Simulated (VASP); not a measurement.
Write the native input for VASP 6.6.1 that does the following.

```yaml
Task: relaxation of cell and atoms
Functional: PBE
Potentials_or_basis: VASP PAW PBE potentials, release 64 (Hf_pv, O)
Cutoff: 600 eV
k_mesh: 6 × 6 × 4
Occupations: gaussian, width 0.02 eV
Spin: no spin polarisation
Dipole_correction: no
Further_INCAR_settings: ALGO = Normal; EDIFF = 1e-07; IBRION = 2; EDIFFG = -0.005; NSW = 100; ISIF = 3
```

The structure of HfO2 lies in POSCAR:

```
HfO2
1.0
    3.6033152049      0.0000000000      0.0000000000
    0.0000000000      3.6033152049      0.0000000000
    0.0000000000      0.0000000000      5.2506281652
Hf O
2 4
Direct
    0.5000000000      0.5000000000      0.5000000000
    0.0000000000      0.0000000000      0.0000000000
    0.0000000000      0.5000000000      0.6950112644
    0.5000000000      0.0000000000      0.8049887356
    0.5000000000      0.0000000000      0.3049887356
    0.0000000000      0.5000000000      0.1950112644
```

These files were run (other wordings do the same):

INCAR

```
SYSTEM = HfO2
PREC = Accurate ; ENCUT = 600
EDIFF = 1E-7 ; ISMEAR = 0
SIGMA = 0.02 ; LREAL = .False.
LASPH = .True. ; NELM = 80
ALGO = Normal ; ISIF = 3
LWAVE = .False. ; LCHARG = .False.
GGA = PE ; IBRION = 2
NSW = 100 ; EDIFFG = -0.005
```

KPOINTS

```
regular mesh
0
Gamma
  6 6 4
  0 0 0
```

Potentials or basis: VASP PAW PBE potentials, release 64 (Hf_pv, O).

Run with:

```console
$ cat potpaw_PBE.64/Hf_pv/POTCAR potpaw_PBE.64/O/POTCAR > POTCAR
$ mpirun -np 1 vasp_std > vasp.out
```

It gave:

* Relaxed volume: 11.21 Å³/atom
* Relaxed cell: a = 3.588 Å, b = 3.588 Å, c = 5.226 Å, α = 90.00°, β = 90.00°, γ = 90.00°
* Space group after relaxing (to 0.1 Å): P4_2/nmc (No. 137)
* Energy gained by relaxing: 1.5 meV/atom
* Ionic steps: 7
* Pressure after relaxing: -0.1 GPa
* Largest force after relaxing: 0.004 eV/Å
* Band gap on the k mesh: 4.69 eV (least direct gap 4.76 eV)

Caveat: spin-orbit coupling is left out, which moves the levels of the heavy elements.

It took 2.1 min on 1 thread of Intel(R) Xeon(R) 6975P-C (Granite Rapids) (shared host), peak memory 0.22 GiB.
